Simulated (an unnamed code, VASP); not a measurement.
# Pd: VASP beside the unnamed code

The input POSCAR:

```
Pd
1.0
   -1.5722810000      1.5722810000      1.5722810000
    1.5722810000     -1.5722810000      1.5722810000
    1.5722810000      1.5722810000     -1.5722810000
Pd
1
Direct
    0.0000000000      0.0000000000      0.0000000000
```

INCAR.step1

```
PREC = Accurate
ENCUT = 600
EDIFF = 1E-5
ISMEAR = -1
SIGMA = 0.05
LREAL = False
LASPH = True
NELM = 80
ALGO = Normal
LWAVE = True
LCHARG = False
GGA = PE
NBANDS = 11
```

File INCAR.step2:

```
PREC = Accurate
ENCUT = 600
EDIFF = 1E-6
ISMEAR = -1
SIGMA = 0.05
LREAL = False
LASPH = True
NELM = 80
ALGO = Normal
ISIF = 3
LWAVE = False
LCHARG = False
GGA = PE
LHFCALC = True
AEXX = 0.25
HFSCREEN = 0.3
PRECFOCK = Normal
IBRION = 2
NSW = 60
EDIFFG = -0.01
ISTART = 1
```

The input KPOINTS:

```
Automatic mesh
0
Gamma
  6 6 6
```

The input input:

```
crystal:
  lattice:
    - [-1.572281, 1.572281, 1.572281]
    - [1.572281, -1.572281, 1.572281]
    - [1.572281, 1.572281, -1.572281]
  atoms:
    - { symbol: Pd, position: [0.0, 0.0, 0.0] }
hamiltonian:
  xc: { exchange: pbe, correlation: pbe, exx: { coeff: 0.25, omega: 0.3 } }
  pseudopotentials: { kind: paw }
kpoints:
  mp_grid: { grid: [6, 6, 6] }
scf:
  occupations: { method: fermi_dirac, width: 0.05 }
output:
  forces: true
  stress: true
  eigenvalues: true
  write_density: true
  write_potential: true
  elf: true
  volumetric_format: npy
relax:
  f_tol: 0.01
  max_steps: 40
  cell: { stress_tol: 0.05 }
```

Alike in both runs: task relaxation of cell and atoms; functional PBE-based screened hybrid with a share of 0.25 of exact exchange and HFSCREEN = 0.3; k mesh 6 × 6 × 6; occupations fermi-dirac, width 0.05 eV; no spin polarisation.

|  | VASP | unnamed code |
| --- | --- | --- |
| version | VASP 6.6.1 | unnamed code |
| potentials or method | VASP PAW PBE potentials, release 64 (Pd) | unnamed-code PAW |
| plane-wave cutoff (eV) | 600 | 420 |
| valence electrons in the cell | 10 | 18 |

VASP gave:

* gap on the k mesh at the Fermi level, each at its own relaxed structure (eV): none
* relaxed volume (Å³/atom): 14.99
* relaxed length of the cell vector where the two differ most in proportion (Å): 2.690

**Question.** Which values does the unnamed code return?

**Answer.** gap on the k mesh at the Fermi level, each at its own relaxed structure (eV): none; relaxed volume (Å³/atom): 14.95; relaxed length of the cell vector where the two differ most in proportion (Å): 2.688.

VASP's potentials were made for PBE, not for PBE-based screened hybrid. A gap of «none» marks a metal or a gap that the smearing closes. VASP's potentials hold 10 valence electrons a cell and the unnamed code's 18, so a difference there can come from the potentials and not from the codes.

The k mesh is coarse, so the values compare programs but aren't converged. Noted on the unnamed code's run: the plane-wave basis is chosen anew once the cell has moved, so the energies of steps on either side of that aren't comparable.

How long it took:

|  | VASP | unnamed code |
| --- | --- | --- |
| wall time | not given | 42 s |
| run on | 1 core | 2 threads |
| processor | AMD EPYC 7R13 | AMD EPYC 7R13 (Zen 3) |
| GPUs | none | 1 NVIDIA H100 GPU |
| launch command | `mpirun -np 1 vasp_std > vasp.out` | not recorded |

Each run was timed once on a shared host, so it is rough. The unnamed code's time covers its whole relaxation, of 7 steps. The unnamed code was a development build.
